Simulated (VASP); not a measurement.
# C (Fd-3m) in VASP: settings compared

C is run at these levels: PBEsol, LDA, PBE; tasks: elastic constants, vibrations by perturbation theory, dielectric tensor.

Everything below comes from runs of VASP 6.6.1. Logs are shortened: lines on timing, memory, paths and dates and some standing lists are left out, and cuts for length are marked.

## (1) The cell of the first run

The structure is cubic, space group Fd-3m (No. 227). Conventional cell: a = 3.567 Å, b = 3.567 Å, c = 3.567 Å, α = 90.00°, β = 90.00°, γ = 90.00°. Within 2.1 Å of C (site symmetry -43m) lie 4 C at 1.54 Å.

## (2) Elastic constants, PBEsol

File INCAR:

```
SYSTEM = C
PREC = Accurate
ENCUT = 600
EDIFF = 1E-8
ISMEAR = 0
SIGMA = 0.01
LREAL = .False.
LASPH = .True.
NELM = 80
ALGO = Normal
ISIF = 3
LWAVE = .False.
LCHARG = .True.
GGA = PS
IBRION = 6
NFREE = 2
POTIM = 0.015
NSW = 1
```

File KPOINTS:

```
Automatic mesh
0
Gamma
  11 11 11
  0 0 0
```

File POSCAR:

```
C
1.0
    0.0000000000      1.7833700000      1.7833700000
    1.7833700000      0.0000000000      1.7833700000
    1.7833700000      1.7833700000      0.0000000000
C
2
Direct
    0.7500000000      0.7500000000      0.7500000000
    0.5000000000      0.5000000000      0.5000000000
```

Potentials or basis: VASP PAW PBE potentials, release 64 (C).

On the command line:

```console
cat potpaw_PBE.64/C/POTCAR > POTCAR
mpirun -np 1 vasp_std > vasp.out
```

OUTCAR:

```text
SYSTEM = C
   PREC = Accurate
   ENCUT = 600
   EDIFF = 1E-8
   ISMEAR = 0
   LREAL = .False.
   LASPH = .True.
   NELM = 80
   ISIF = 3
   GGA = PS
   IBRION = 6
   NFREE = 2
   POTIM = 0.015
   NSW = 1

 ion  position               nearest neighbor table
   1  0.750  0.750  0.750-   2 1.54   2 1.54   2 1.54   2 1.54
   2  0.500  0.500  0.500-   1 1.54   1 1.54   1 1.54   1 1.54

  LATTYP: Found a face centered cubic cell.
 ALAT       =     3.5667400000

  Lattice vectors:

 A1 = (   0.0000000000,   1.7833700000,   1.7833700000)
 A2 = (   1.7833700000,   0.0000000000,   1.7833700000)
 A3 = (   1.7833700000,   1.7833700000,   0.0000000000)

Analysis of symmetry for initial positions (statically):
=====================================================================
 Subroutine PRICEL returns:
 Original cell was already a primitive cell.

 Routine SETGRP: Setting up the symmetry group for a
 face centered cubic supercell.

 Subroutine GETGRP returns: Found 48 space group operations
 (whereof 24 operations were pure point group operations)
 out of a pool of 48 trial point group operations.

The static configuration has the point symmetry T_d .
 The point group associated with its full space group is O_h .

Analysis of symmetry for dynamics (positions and initial velocities):
=====================================================================
 Subroutine PRICEL returns:
 Original cell was already a primitive cell.

 Routine SETGRP: Setting up the symmetry group for a
 face centered cubic supercell.

 Subroutine GETGRP returns: Found 48 space group operations
 (whereof 24 operations were pure point group operations)
 out of a pool of 48 trial point group operations.

The dynamic configuration has the point symmetry T_d .
 The point group associated with its full space group is O_h .

 Subroutine INISYM returns: Found 48 space group operations
 (whereof 24 operations are pure point group operations),
 and found     1 'primitive' translations

----------------------------------------------------------------------------------------

                                     Primitive cell

  volume of cell :      11.3437

  direct lattice vectors                    reciprocal lattice vectors
     0.000000000  1.783370000  1.783370000    -0.280368067  0.280368067  0.280368067
     1.783370000  0.000000000  1.783370000     0.280368067 -0.280368067  0.280368067
     1.783370000  1.783370000  0.000000000     0.280368067  0.280368067 -0.280368067

  length of vectors
     2.522066041  2.522066041  2.522066041     0.485611737  0.485611737  0.485611737

  position of ions in fractional coordinates (direct lattice)
     0.750000000  0.750000000  0.750000000
     0.500000000  0.500000000  0.500000000

  ion indices of the primitive-cell ions
   primitive index   ion index
                 1           1
                 2           2

----------------------------------------------------------------------------------------

 KPOINTS: Automatic mesh

Automatic generation of k-mesh.
 Grid dimensions read from file:
 generate k-points for:   11   11   11

 Generating k-lattice:

  Cartesian coordinates                     Fractional coordinates (reciprocal lattice)
    -0.025488006  0.025488006  0.025488006     0.090909091  0.000000000  0.000000000
     0.025488006 -0.025488006  0.025488006     0.000000000  0.090909091  0.000000000
     0.025488006  0.025488006 -0.025488006     0.000000000  0.000000000  0.090909091

  Length of vectors
     0.044146522  0.044146522  0.044146522

  Shift w.r.t. Gamma in fractional coordinates (k-lattice)
     0.000000000  0.000000000  0.000000000

 Subroutine IBZKPT returns following result:
 ===========================================

 Found     56 irreducible k-points:

 Following reciprocal coordinates:
            Coordinates               Weight
  0.000000  0.000000  0.000000      1.000000
  0.090909  0.000000  0.000000      8.000000
  0.181818  0.000000  0.000000      8.000000
  0.272727  0.000000  0.000000      8.000000
  0.363636  0.000000  0.000000      8.000000
  0.454545  0.000000  0.000000      8.000000
[... 16 lines left out ...]
 -0.272727  0.181818  0.000000     24.000000
 -0.181818  0.181818  0.000000     12.000000
 [... further k-points ...]
   k-points           NKPTS =     56   k-points in BZ     NKDIM =     56   number of bands    NBANDS=      8
   number of dos      NEDOS =    301   number of ions     NIONS =      2
   total plane-waves  NPLWV =   8000
   dimension x,y,z NGX =    20 NGY =   20 NGZ =   20
[... 22 lines left out ...]
   POTIM  = 0.0150    time-step for ionic-motion
   TEBEG  =    0.0;   TEEND  =   0.0 temperature during run
   PSTRESS=    0.0 pullay stress
   NELECT =       8.0000    total number of electrons
   NUPDOWN=      -1.0000    fix difference up-down
   EMIN   =  10.00;   EMAX   =-10.00  energy-range for DOS
   EFERMI =   0.00;   METHOD = LEGACY
   ISMEAR =     0;   SIGMA  =   0.01  broadening in eV -4-tet -1-fermi 0-gaus
   EFERMI_NEDOS =   21; number of points for ismear=-14 and -15
   IALGO  =     38    algorithm
   IMIX   =      4    mixing-type and parameters
     AMIX     =   0.40;   BMIX     =  1.00
     AMIX_MAG =   1.60;   BMIX_MAG =  1.00
  volume/ion in A,a.u.               =       5.67        38.28
  Fermi-wavevector in a.u.,A,eV,Ry     =   1.457203  2.753714 28.891161  2.123440
  Thomas-Fermi vector in A             =   2.574032
   LORBIT       =      0    0 simple, 1 ext, 2 COOP (PROOUT), +10 PAW based schemes
   GGA     = PS    functional components
   LHFCALC =     F    Hartree Fock is set to
   AEXX    =    0.0000 exact exchange contribution
   IVDW    =     0    specifies the selected vdW correction
   LEPSILON=     F    determine dielectric tensor
   LRPA    =     F    only Hartree local field effects (RPA)
 finite differences with symmetry
 non-spin polarized calculation
 Gauss-broadening in eV      SIGMA  =   0.01
  energy-cutoff  :      600.00
  volume of cell :       11.34
 maximum number of plane-waves:       388
   NGX =  9   NGY =  9   NGZ =  9

--------------------------------------- Ionic step        1  -------------------------------------------

 number of electron       7.9999999 magnetization

 Free energy of the ion-electron system (eV)
  ---------------------------------------------------
  ext. energy  EPLUGINS =         0.00000000
  ---------------------------------------------------
  free energy    TOTEN  =       -19.25323582 eV

  energy without entropy =      -19.25323582  energy(sigma->0) =      -19.25323582

------------------------ aborting loop because EDIFF is reached ----------------------------------------

  FORCE on cell =-STRESS in cart. coord.  units (eV):
  Direction    XX          YY          ZZ          XY          YZ          ZX
  --------------------------------------------------------------------------------------
  -------------------------------------------------------------------------------------
  Total       -0.3118346     -0.3118346     -0.3118346     -0.0000000      0.0000000     -0.0000000
  in kB      -44.0433717    -44.0433717    -44.0433717     -0.0000000      0.0000000     -0.0000000
  external PRESSURE =     -44.0433717 kB  Pullay stress =       0.0000000 kB
[... 89 lines left out ...]
  FREE ENERGIE OF THE ION-ELECTRON SYSTEM (eV)
  ---------------------------------------------------
  free  energy   TOTEN  =       -19.2494806824 eV

  energy  without entropy=      -19.2494806824  energy(sigma->0) =      -19.24948068

[... ionic steps 4 to 12 ...]

--------------------------------------- Ionic step       13  -------------------------------------------

 number of electron       7.9999999 magnetization

 E-fermi :   9.7781     XC(G=0): -13.4327

 val. band max:        9.7121741137   @ k =   0.0000   0.0000   0.0000
 cond. band min:      13.6882838287   @ k =   0.3636   0.0000   0.3636
 fundamental gap:      3.9761097150
 Fermi energy:         9.7781057164

 k-point     1 :       0.0000    0.0000    0.0000
  band No.  band energies     occupation
      1     -11.8139      2.00000
      2       9.7041      2.00000
      3       9.7060      2.00000
      4       9.7122      2.00000
      5      15.0192      0.00000
      6      15.2346      0.00000
      7      15.4782      0.00000
      8      23.0924      0.00000
[... 324 lines left out ...]
--------------------------------------- Ionic step       15  -------------------------------------------

 number of electron       7.9999999 magnetization

 Free energy of the ion-electron system (eV)
  ---------------------------------------------------
  ext. energy  EPLUGINS =         0.00000000
  ---------------------------------------------------
  free energy    TOTEN  =       -19.24906358 eV

  energy without entropy =      -19.24906358  energy(sigma->0) =      -19.24906358

 E-fermi :  10.1099     XC(G=0): -13.4328

 val. band max:        9.9378682013   @ k =   0.0000   0.0000   0.0000
 cond. band min:      13.7074121370   @ k =   0.3636   0.3636   0.0000
 fundamental gap:      3.7695439357
 Fermi energy:        10.1098949331

 k-point     1 :       0.0000    0.0000    0.0000
  band No.  band energies     occupation
      1     -11.8136      2.00000
      2       9.4781      2.00000
      3       9.7112      2.00000
      4       9.9379      2.00000
      5      15.0465      0.00000
      6      15.2434      0.00000
      7      15.4511      0.00000
      8      23.0753      0.00000
[... 282 lines left out ...]
  FREE ENERGIE OF THE ION-ELECTRON SYSTEM (eV)
  ---------------------------------------------------
  free  energy   TOTEN  =       -19.2490635756 eV

  energy  without entropy=      -19.2490635756  energy(sigma->0) =      -19.24906358

 INTERNAL STRAIN TENSORS FROM STRAINED CELLS
 ============================================

 INTERNAL STRAIN TENSOR FOR ION    1 for displacements in x,y,z  (eV/Angst):
          X           Y           Z          XY          YZ          ZX
  --------------------------------------------------------------------------------
  x    -0.00000    -0.00000    -0.00000     0.00000    -3.45668     0.00000
  y    -0.00000    -0.00000    -0.00000     0.00000    -0.00000    -3.45646
  z    -0.00000    -0.00000    -0.00000    -3.45716    -0.00000     0.00000

 INTERNAL STRAIN TENSORS FROM DISPLACED ATOMS
 ============================================

 INTERNAL STRAIN TENSOR FOR ION    1 for displacements in x,y,z  (eV/Angst):
          X           Y           Z          XY          YZ          ZX
  --------------------------------------------------------------------------------
  x    -0.00000    -0.00000    -0.00000     0.00000    -3.45471     0.00000
  y     0.00000    -0.00000     0.00000     0.00000     0.00000    -3.45471
  z    -0.00000    -0.00000    -0.00000    -3.45471     0.00000     0.00000

 INTERNAL STRAIN TENSOR FOR ION    2 for displacements in x,y,z  (eV/Angst):
          X           Y           Z          XY          YZ          ZX
  --------------------------------------------------------------------------------
  x     0.00000     0.00000     0.00000     0.00000     3.45471     0.00000
  y    -0.00000     0.00000    -0.00000     0.00000     0.00000     3.45471
  z     0.00000     0.00000     0.00000     3.45471     0.00000     0.00000

 Eigenvectors and eigenvalues of the dynamical matrix
 ----------------------------------------------------

   1 f  =   38.844626 THz   244.067981 2PiTHz 1295.717238 cm-1   160.648391 meV
             X         Y         Z           dx          dy          dz
      2.675055  2.675055  2.675055     0.000000   -0.707107    0.000000
      1.783370  1.783370  1.783370     0.000000    0.707107    0.000000
[... 21 lines left out ...]
   6 f  =    0.000000 THz     0.000000 2PiTHz    0.000000 cm-1     0.000000 meV
             X         Y         Z           dx          dy          dz
      2.675055  2.675055  2.675055     0.000000    0.000000    0.707107
      1.783370  1.783370  1.783370     0.000000    0.000000    0.707107

--------------------------------------------------------------------------------------------------------

 ELASTIC MODULI CONTR FROM IONIC RELAXATION (kBar)
 Direction    XX          YY          ZZ          XY          YZ          ZX
 --------------------------------------------------------------------------------
 XX          -0.0000     -0.0000     -0.0000     -0.0000     -0.0000      0.0000
 YY          -0.0000     -0.0000     -0.0000     -0.0000     -0.0000     -0.0000
 ZZ          -0.0000     -0.0000     -0.0000     -0.0000     -0.0000      0.0000
 XY          -0.0000     -0.0000     -0.0000    -45.4641      0.0000      0.0000
 YZ          -0.0000     -0.0000     -0.0000      0.0000    -45.4641      0.0000
 ZX           0.0000     -0.0000      0.0000      0.0000      0.0000    -45.4641
 --------------------------------------------------------------------------------

 TOTAL ELASTIC MODULI (kBar)
 Direction    XX          YY          ZZ          XY          YZ          ZX
 --------------------------------------------------------------------------------
 XX       10495.9318   1312.5409   1312.5409     -0.0000      0.0000     -0.0000
 YY        1312.5409  10495.9318   1312.5409     -0.0000     -0.0000     -0.0000
 ZZ        1312.5409   1312.5409  10495.9318      0.0000      0.0000      0.0000
 XY          -0.0000     -0.0000      0.0000   5616.2860      0.0000      0.0000
 YZ           0.0000     -0.0000      0.0000      0.0000   5616.2860      0.0000
 ZX          -0.0000     -0.0000      0.0000      0.0000      0.0000   5616.2860
 --------------------------------------------------------------------------------
```

It took 98 s on 1 thread of Intel Xeon 6975P-C (Granite Rapids), shared host; peak memory 0.18 GiB.

Results:

```
Elastic constants C11, C12, C44 : 1045, 127, 562 GPa
Voigt bulk modulus              : 433 GPa
Highest phonon frequency at Γ   : 1296 cm⁻¹
```

Phonon frequencies in cm⁻¹ (negative: imaginary):
| q point | frequencies |
| --- | --- |
| (0.000, 0.000, 0.000) | 0 0 0 1296 1296 1296 |

Elastic tensor in Voigt notation (GPa, in the Cartesian axes of the cell as first typed):
```
1045  127  127    0    0    0
 127 1045  127    0    0    0
 127  127 1045    0    0    0
   0    0    0  562    0    0
   0    0    0    0  562    0
   0    0    0    0    0  562
```

Clamped-ion elastic tensor (GPa):
```
1045  127  127    0    0    0
 127 1045  127    0    0    0
 127  127 1045    0    0    0
   0    0    0  566    0    0
   0    0    0    0  566    0
   0    0    0    0    0  566
```

Note on the elastic constants: the cell is under a tension of 4.4 GPa (a pressure of −4.4 GPa), the mean of the first three numbers on the first "in kB" line of OUTCAR. By convention, VASP's IBRION = 6 tables give the curvature of the energy in logarithmic strain, while the moduli and stability follow from the slopes of stress against strain. In a stressed cell the two differ by the pressure in the nine constants of the upper-left block (C11, C12, …, C33). So 4.4 GPa was taken from those nine, and the others, such as C44, are unchanged. That makes C11 1045 GPa in place of 1050, and the Voigt bulk modulus 433 GPa in place of 437. The table in the OUTCAR excerpt is as VASP printed it.

Caveat: the cell is under stress, which shifts elastic constants; the PAW data sets were made with another functional, which shifts forces and pressure a little.

## (3) Vibrations by perturbation theory, LDA

File INCAR:

```
PREC     = Accurate       # precision mode
ENCUT    = 520            # plane-wave cutoff, eV
EDIFF    = 1E-8           # SCF threshold, eV
ISMEAR   = -1             # smearing method
SIGMA    = 0.05           # smearing width, eV
LREAL    = F              # projectors in reciprocal space
LASPH    = T              # aspherical terms in the spheres
NELM     = 100            # most SCF steps
ALGO     = Normal         # electronic algorithm
ISIF     = 2              # what is computed and relaxed
LWAVE    = F              # write WAVECAR
LCHARG   = T              # write CHGCAR
IBRION   = 8              # ionic algorithm
NSW      = 1              # ionic steps
```

File KPOINTS:

```
Automatic mesh
0
Gamma
  10 10 10
```

POSCAR is that of step 2.

Potentials or basis: VASP PAW LDA potentials, release 64 (C).

On the command line:

```console
cat potpaw_LDA.64/C/POTCAR > POTCAR
mpirun -np 1 vasp_std > vasp.out
```

OUTCAR:

```text
PREC = Accurate
   ENCUT = 520
   EDIFF = 1E-8
   ISMEAR = -1
   LREAL = F
   LASPH = T
   NELM = 100
   ISIF = 2
   IBRION = 8
   NSW = 1

 ion  position               nearest neighbor table
   1  0.750  0.750  0.750-   2 1.54   2 1.54   2 1.54   2 1.54
   2  0.500  0.500  0.500-   1 1.54   1 1.54   1 1.54   1 1.54

  LATTYP: Found a face centered cubic cell.
 ALAT       =     3.5667400000

  Lattice vectors:

 A1 = (   0.0000000000,   1.7833700000,   1.7833700000)
 A2 = (   1.7833700000,   0.0000000000,   1.7833700000)
[... 512 lines left out ...]
               1X          1Y          1Z          2X          2Y          2Z
  1X   -36.600134    0.000000    0.000000   36.600134    0.000000    0.000000
  1Y     0.000000  -36.600134    0.000000    0.000000   36.600134    0.000000
  1Z     0.000000    0.000000  -36.600134    0.000000    0.000000   36.600134
  2X    36.600134    0.000000    0.000000  -36.600134    0.000000    0.000000
  2Y     0.000000   36.600134    0.000000    0.000000  -36.600134    0.000000
  2Z     0.000000    0.000000   36.600134    0.000000    0.000000  -36.600134

 Eigenvectors and eigenvalues of the dynamical matrix
 ----------------------------------------------------

   1 f  =   38.593794 THz   242.491961 2PiTHz 1287.350408 cm-1   159.611036 meV
             X         Y         Z           dx          dy          dz
      2.675055  2.675055  2.675055     0.000000   -0.707107    0.000000
      1.783370  1.783370  1.783370     0.000000    0.707107    0.000000
[... 21 lines left out ...]
   6 f  =    0.000000 THz     0.000000 2PiTHz    0.000000 cm-1     0.000000 meV
             X         Y         Z           dx          dy          dz
      2.675055  2.675055  2.675055     0.000000    0.000000    0.707107
      1.783370  1.783370  1.783370     0.000000    0.000000    0.707107

--------------------------------------------------------------------------------------------------------

 ELASTIC MODULI CONTR FROM IONIC RELAXATION (kBar)
 Direction    XX          YY          ZZ          XY          YZ          ZX
 --------------------------------------------------------------------------------
 XX          -0.0000     -0.0000     -0.0000     -0.0000      0.0000     -0.0000
 YY          -0.0000     -0.0000     -0.0000     -0.0000     -0.0000      0.0000
 ZZ          -0.0000     -0.0000     -0.0000      0.0000     -0.0000     -0.0000
 XY          -0.0000     -0.0000      0.0000    -27.0838      0.0000      0.0000
 YZ           0.0000     -0.0000     -0.0000      0.0000    -27.0838      0.0000
 ZX          -0.0000      0.0000     -0.0000      0.0000      0.0000    -27.0838
 --------------------------------------------------------------------------------
```

It took 13 s on 1 thread of Intel Xeon 6975P-C, shared host; peak memory 0.14 GiB.

What came out:

```yaml
Highest_phonon_frequency_at_Γ: 1287 cm⁻¹
```

Phonon frequencies in cm⁻¹ (negative: imaginary):
| q point | frequencies |
| --- | --- |
| (0.000, 0.000, 0.000) | 0 0 0 1287 1287 1287 |

Caveat: the cell wasn't relaxed at this level first, which shifts response properties.

[end of part 1 of 2]
